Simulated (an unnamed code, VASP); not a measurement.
# K2SiB2: VASP beside the unnamed code

File INCAR:

```
PREC = Accurate
ENCUT = 600
EDIFF = 1E-7
ISMEAR = 0
SIGMA = 0.1
LREAL = False
LASPH = True
NELM = 80
ALGO = Normal
ISIF = 3
LWAVE = False
LCHARG = False
GGA = PE
IBRION = 2
NSW = 90
EDIFFG = -0.04
```

The input KPOINTS:

```
Automatic mesh
0
Gamma
  4 4 4
```

Contents of POSCAR:

```
K2SiB2
1.0
   -2.5216799400      3.2923475400      3.7781365400
    2.5216799400     -3.2923475400      3.7781365400
    2.5216799400      3.2923475400     -3.7781365400
K Si B
2 1 2
Direct
    0.2654493600      0.2654493600      0.0000000000
    0.7345506400      0.7345506400      0.0000000000
    0.5000000000      0.0000000000      0.5000000000
    0.1562541600      0.0000000000      0.1562541600
    0.8437458400      0.0000000000      0.8437458400
```

Input for the unnamed code:

```yaml
crystal:
  lattice:
    - [-2.52167994, 3.29234754, 3.77813654]
    - [2.52167994, -3.29234754, 3.77813654]
    - [2.52167994, 3.29234754, -3.77813654]
  atoms:
    - { symbol: K, position: [0.26544936, 0.26544936, 0.0] }
    - { symbol: K, position: [0.73455064, 0.73455064, 0.0] }
    - { symbol: Si, position: [0.5, 0.0, 0.5] }
    - { symbol: B, position: [0.15625416, 0.0, 0.15625416] }
    - { symbol: B, position: [0.84374584, 0.0, 0.84374584] }
basis:
  ecutwfc: 420
kpoints:
  mp_grid: { grid: [4, 4, 4] }
hamiltonian:
  xc: pbe
scf:
  occupations: { method: gaussian, width: 0.1 }
  lower_state_search: "off"
output:
  forces: true
  stress: true
  eigenvalues: true
relax:
  adjacent_minimum: "off"
  f_tol: 0.04
  max_steps: 70
  cell: { stress_tol: 0.4 }
```

Alike in both runs: task relaxation of cell and atoms; functional PBE; k mesh 4 × 4 × 4; occupations gaussian, width 0.1 eV; no spin polarisation.

```csv
,VASP,unnamed code
version,VASP 6.6.1,unnamed code
potentials or method,"VASP PAW PBE potentials, release 64 (K_sv, Si, B), cutoff 600 eV","scalar-relativistic, plane waves, PAW"
valence electrons in the cell,28,28
```

VASP gave:

* gap on the k mesh at the Fermi level, each at its own relaxed structure (eV): none
* relaxed volume (Å³/atom): 29.17
* relaxed cell length with the largest relative difference (Å): 6.223

**Question.** Which values does the unnamed code return?

**Answer.** gap on the k mesh at the Fermi level, each at its own relaxed structure (eV): none; relaxed volume (Å³/atom): 29.03; relaxed cell length with the largest relative difference (Å): 6.201.

A gap of «none» marks a metal or a gap that the smearing closes.

The k mesh is coarse, so the values compare programs but aren't converged. Noted on VASP's run: the volume moved by over 15 %.

Time and hardware:

|  | VASP | unnamed code |
| --- | --- | --- |
| wall time | not given | 33 s |
| run on | 1 core | 1 thread |
| processor | Intel Xeon Platinum 8488C (Sapphire Rapids) | Arm Neoverse V2 |
| launch command | `mpirun -np 1 vasp_std > vasp.out` | `dft run input.yaml --threads 1 --pin off --max-ram 2560MiB --backend cpu --events-out ev --progress --plain --runs-dir out` |

Each run was timed once on a host shared with other jobs, which can slow it. The unnamed code's time covers its whole relaxation, of 12 steps. The unnamed code was a development build.
